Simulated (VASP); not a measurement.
Runs of VASP 6.6.1 on Fe. The structure is that of space group Im-3m (No. 229), or close to it. The cells are those of the table. 

```tsv
level	cell	k mesh	smearing	gap on the mesh (eV)	pressure (GPa)
r2SCAN	a = 2.324 Å, angles 109.5°, 1 atom	17 × 17 × 17	fermi-dirac 0.1 eV	none	17.7
PBE	a = 2.406 Å, angles 109.5°, 1 atom	19 × 19 × 19	fermi-dirac 0.0612256 eV	none	-5.6
r2SCAN	a = 2.374 Å, angles 109.5°, 1 atom	17 × 17 × 17	fermi-dirac 0.1 eV	none	(a)
PBE	a = 2.421 Å, angles 109.5°, 1 atom	19 × 19 × 19	fermi-dirac 0.0612256 eV	none	(b)
r2SCAN	a = 2.398 Å, angles 109.5°, 1 atom	17 × 17 × 17	fermi-dirac 0.1 eV	none	-10.6
r2SCAN	a = 2.349 Å, angles 109.5°, 1 atom	17 × 17 × 17	fermi-dirac 0.1 eV	none	6.6
PBE	a = 2.390 Å, angles 109.5°, 1 atom	28 × 28 × 28	fermi-dirac 0.0612256 eV	none	-0.6
PBE	a = 2.374 Å, angles 109.5°, 1 atom	28 × 28 × 28	fermi-dirac 0.0612256 eV	none	5.0
PBE	a = 2.406 Å, angles 109.5°, 1 atom	55 × 55 × 55	fermi-dirac 0.0612256 eV	none	-5.6
PBE	a = 2.437 Å, angles 109.5°, 1 atom	55 × 55 × 55	fermi-dirac 0.0612256 eV	none	-14.0
PBE	a = 2.374 Å, angles 109.5°, 1 atom	55 × 55 × 55	fermi-dirac 0.0612256 eV	none	5.0
```

Alike in all rows: task single point; potentials or basis VASP PAW PBE potentials, release 64 (Fe); no spin polarisation; cutoff (eV) 520.

**Question.** Fill in the values left out.

**Answer.** (a) -2.8; (b) -10.0.

Caveats: the run has no spin polarisation; the PAW data sets were made with another functional, which shifts forces and pressure a little (some runs).

A gap of «none» marks levels without a gap at the run's occupations.

Wall time of the runs: r2SCAN single point (4 runs), 58 s to 1.9 min each; PBE single point (7 runs), 21 s to 3.7 min each. They ran on one MPI rank of various AMD EPYC and Intel Xeon processors. Launch command: `mpirun -np 1 vasp_std > vasp.out`. This isn't a like-for-like benchmark. The hosts were shared with other jobs, which can slow a run.
